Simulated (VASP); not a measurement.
NiO2:

```xyz
3
Lattice="2.4377 -1.4070 0.0000 2.4377 1.4070 0.0000 -1.6073 0.0000 4.5253" Properties=species:S:1:pos:R:3 pbc="T T T"
Ni    0.0000    0.0000    0.0000
O     3.2268    0.0000    1.0453
O     0.0413    0.0000    3.4800
```

```yaml
Program: VASP 6.6.1
Task: relaxation of cell and atoms
Functional: r2SCAN
Potentials_or_basis: VASP PAW PBE potentials, release 64 (Ni_sv_GW, O)
Cutoff: 660 eV
k_mesh: 8 × 8 × 4
Occupations: gaussian, width 0.1 eV
Spin: no spin polarisation
```

At the start: pressure -19.1 GPa; volume 10.35 Å³/atom.

How do energy, volume and symmetry change on relaxing?

Over 15 steps the energy falls by 98.4 meV/atom and the volume is 9.83 Å³/atom (-5.0 %); space group R-3m (No. 166, to 0.1 Å) before and after.

The path:
| step | energy change (eV) | largest force (eV/Å) | pressure (GPa) | volume (Å³) |
| --- | --- | --- | --- | --- |
| 1 | 0.0000 | 2.1714 | -19.08 | 31.04 |
| 2 | 0.2231 | 2.9461 | 45.98 | 25.82 |
| 3 | -0.2707 | 0.4431 | 1.70 | 28.60 |
| 4 | -0.2712 | 0.3736 | 2.74 | 28.52 |
| 5 | -0.2907 | 0.1519 | 0.60 | 28.97 |
| 6 | -0.2908 | 0.1540 | 0.54 | 28.99 |
| 7 | -0.2926 | 0.0905 | -0.21 | 29.19 |
| 8 | -0.2929 | 0.0598 | 0.01 | 29.13 |
| 9 | -0.2935 | 0.0285 | 0.36 | 29.16 |
| 10 | -0.2938 | 0.0320 | 0.78 | 29.17 |
| 11 | -0.2939 | 0.0874 | 1.46 | 29.21 |
| 12 | -0.2939 | 0.0653 | 1.23 | 29.20 |
| 13 | -0.2942 | 0.0609 | 1.16 | 29.23 |
| 14 | -0.2947 | 0.0478 | 0.90 | 29.32 |
| 15 | -0.2953 | 0.0242 | 0.45 | 29.49 |

Final structure:
```
Ni O
1.0
     2.40760   -1.38852    0.01151
     2.40760    1.38852    0.01151
    -1.56584    0.00000    4.40395
Ni O
1 2
Direct
  0.00000 0.00000 0.00000
  0.73502 0.73502 0.21253
  0.26498 0.26498 0.78747
```

Caveat: the PAW data sets were made with another functional, which shifts forces and pressure a little; the relaxation stopped at a loose force limit of 0.05 eV/Å, so its end isn't a converged minimum.

Time and hardware: the r2SCAN cell relaxation behind this (3 atoms in its input) needed 53 min on one MPI rank of Intel Xeon Platinum 8375C (Ice Lake). Command: `mpirun -np 1 vasp_std > vasp.out`. The host was shared, so the time is rough.
